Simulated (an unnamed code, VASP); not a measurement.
## Two plane-wave programs on Sb

The input INCAR:

```
SYSTEM = Sb
PREC = Accurate
ENCUT = 520
EDIFF = 1E-6
ISMEAR = -1
SIGMA = 0.1
LREAL = .FALSE.
LASPH = .TRUE.
NELM = 80
ALGO = Normal
ISIF = 2
LWAVE = .FALSE.
LCHARG = .FALSE.
GGA = CA
NBANDS = 12
```

KPOINTS

```
Automatic mesh
0
G
  9 9 9
  0 0 0
```

POSCAR

```
Sb
1.0
    0.0000000000      3.5428592163      3.5428592163
    3.5428592163      0.0000000000      3.5428592163
    3.5428592163      3.5428592163      0.0000000000
Sb
2
Direct
    0.1250000000      0.1250000000      0.1250000000
    0.8750000000      0.8750000000      0.8750000000
```

Input for the unnamed code:

```yaml
crystal:
  lattice:
    - [0.0, 3.5428592163, 3.5428592163]
    - [3.5428592163, 0.0, 3.5428592163]
    - [3.5428592163, 3.5428592163, 0.0]
  atoms:
    - { symbol: Sb, position: [0.125, 0.125, 0.125] }
    - { symbol: Sb, position: [0.875, 0.875, 0.875] }
hamiltonian:
  xc: lda
  pseudopotentials:
    kind: paw
    paw:
      Sb: "pseudopotentials/Sb.paw"
basis:
  ecutwfc: 420
  fft_grid_basis: typed
kpoints:
  mp_grid: { grid: [9, 9, 9], shift: [0, 0, 0] }
magnetization:
  spin_polarized: false
scf:
  occupations: { method: fermi_dirac, width: 0.1 }
  lower_state_search: "off"
output:
  stress: true
```

Alike in both runs: task single point; functional LDA; k mesh 9 × 9 × 9; occupations fermi-dirac, width 0.1 eV; no spin polarisation.

```csv
,VASP,unnamed code
version,VASP 6.6.1,unnamed code
potentials or method,"VASP PAW LDA potentials, release 64 (Sb), cutoff 520 eV","plane waves (420 eV) with PAW, scalar-relativistic"
valence electrons in the cell,10,30
```

The unnamed code gave:

- pressure (GPa): -3.4

Which values does VASP return?

Pressure (GPa): -3.3.

LDA's correlation is that of Perdew and Zunger in VASP and of Perdew and Wang (1992) in the unnamed code. VASP's potentials hold 10 valence electrons a cell and the unnamed code's 30, so a difference there can come from the potentials and not from the codes.

Neither program's run includes spin-orbit coupling.

Time and hardware:

- unnamed code: 1.3 s of wall time on 2 threads of an Arm Neoverse V2, started by `dft run input.yaml --threads 2 --pin off --max-ram 5120MiB --backend cpu --events-out ev --progress --plain --runs-dir out`.

Each run was timed once on a host shared with other jobs, which can slow it. A time includes anything else that the run computed. The unnamed code was a development build. These times show the scale of the cost.
